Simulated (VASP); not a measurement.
A run of VASP 6.6.1 is set up as follows.

INCAR

```
ALGO     = Normal         # electronic algorithm
EDIFF    = 1E-8           # SCF threshold, eV
ENCUT    = 400            # plane-wave cutoff, eV
GGA_COMPAT= F            
ISIF     = 2              # what is computed and relaxed
ISMEAR   = -1             # smearing method
LASPH    = T              # aspherical terms in the spheres
LCHARG   = F              # write CHGCAR
LEFG     = T            
LREAL    = F              # projectors in reciprocal space
LWAVE    = F              # write WAVECAR
NBANDS   = 16             # bands
NELM     = 120            # most SCF steps
PREC     = Accurate       # precision mode
SIGMA    = 0.05           # smearing width, eV
```

Contents of KPOINTS:

```
k-points
0
Gamma
  11 11 11
```

POSCAR

```
InP
1.0
    0.0000000000      2.8550000000      2.7979000000
    2.8550000000      0.0000000000      2.7979000000
    2.8550000000      2.8550000000      0.0000000000
In P
1 1
Direct
    0.0000000000      0.0000000000      0.0000000000
    0.5000000000      0.5000000000      0.5000000000
```

Potentials or basis: VASP PAW LDA potentials, release 64 (In_d, P).

Run with:

```console
$ cat potpaw_LDA.64/In_d/POTCAR potpaw_LDA.64/P/POTCAR > POTCAR
$ mpirun -np 1 vasp_std > vasp.out
```

**Question.** Estimate the band gap on the k mesh.

**Answer.** Zero (bands 9 and 10 overlap by 2.45 eV).

**Question.** What does it give for the pressure?

**Answer.** -8.8 GPa.

Stress tensor (GPa, compression positive):
```
-9.33  0.00  0.00
 0.00 -9.33  0.00
 0.00  0.00 -7.74
```

Caveat: the cell differs from its parent crystal (zz strain of -2 %); the cell stands under tension; without QUAD_EFG the Cq values of the log hold for a quadrupole moment of 1 mb, not for the nuclei; spin-orbit coupling is left out, which moves the levels of the heavy elements.

The VASP run behind this (2 atoms in its input) took 60 s on one MPI rank of Intel Xeon Platinum 8259CL (Skylake/Cascade Lake). The host was shared, so the time is rough.
